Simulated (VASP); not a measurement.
Here is a VASP 6.6.1 calculation.

POSCAR

```
OsO3
1.0
    2.3740862200     -4.5335024300      0.0000000000
    0.0000000000      2.8883766800     -4.2244771200
    3.1414932300      4.5335024300      0.0000000000
Os O
2 6
Direct
    0.1050000000      0.8950000000      0.3150000000
    0.6050000000      0.3950000000      0.8150000000
    0.2920000000      0.0000000000      0.0000000000
    0.0000000000      0.2920000000      0.0000000000
    0.7080000000      0.7080000000      0.0000000000
    0.2080000000      0.5000000000      0.5000000000
    0.7920000000      0.7920000000      0.5000000000
    0.5000000000      0.2080000000      0.5000000000
```

INCAR.step1

```
PREC = Accurate
ENCUT = 520
ISMEAR = -5
SIGMA = 0.0126
LREAL = F
LASPH = T
NELM = 100
LMAXMIX = 4
NBANDS = 36
GGA = PE
ALGO = Normal
EDIFF = 1E-4
LWAVE = T
LCHARG = F
```

File INCAR.step2:

```
PREC = Accurate
ENCUT = 520
EDIFF = 1E-6
ISMEAR = 1
SIGMA = 0.0126
LREAL = F
LASPH = T
NELM = 100
ALGO = Normal
ISIF = 2
LWAVE = F
LCHARG = F
LMAXMIX = 4
METAGGA = R2SCAN
LMIXTAU = T
LORBIT = 11
NBANDS = 36
ISTART = 1
```

Contents of KPOINTS:

```
regular mesh
0
Gamma
  6 6 6
```

Potentials or basis: VASP PAW PBE potentials, release 64 (Os, O).

Launch:

```bash
$ cat potpaw_PBE.64/Os/POTCAR potpaw_PBE.64/O/POTCAR > POTCAR
$ cp INCAR.step1 INCAR
$ mpirun -np 1 vasp_std > vasp.out
$ cp INCAR.step2 INCAR
$ mpirun -np 1 vasp_std > vasp.out
```

(1) Predict the band gap on the k mesh.

(2) Predict the largest force.

Answers

(1) zero (bands 26 and 27 overlap by 0.31 eV).

(2) 3.392 eV/Å.

Caveat: the cell stands under tension; the PAW data sets were made with another functional, which shifts forces and pressure a little; spin-orbit coupling is left out, which moves the levels of the heavy elements; tetrahedron occupations give inexact forces and stress in metals.

Time and hardware: the r2SCAN single point behind this (8 atoms in its input) took 6.4 min of wall time on one MPI rank of Intel Xeon Platinum 8488C (Sapphire Rapids). The host was shared, so the time is rough.
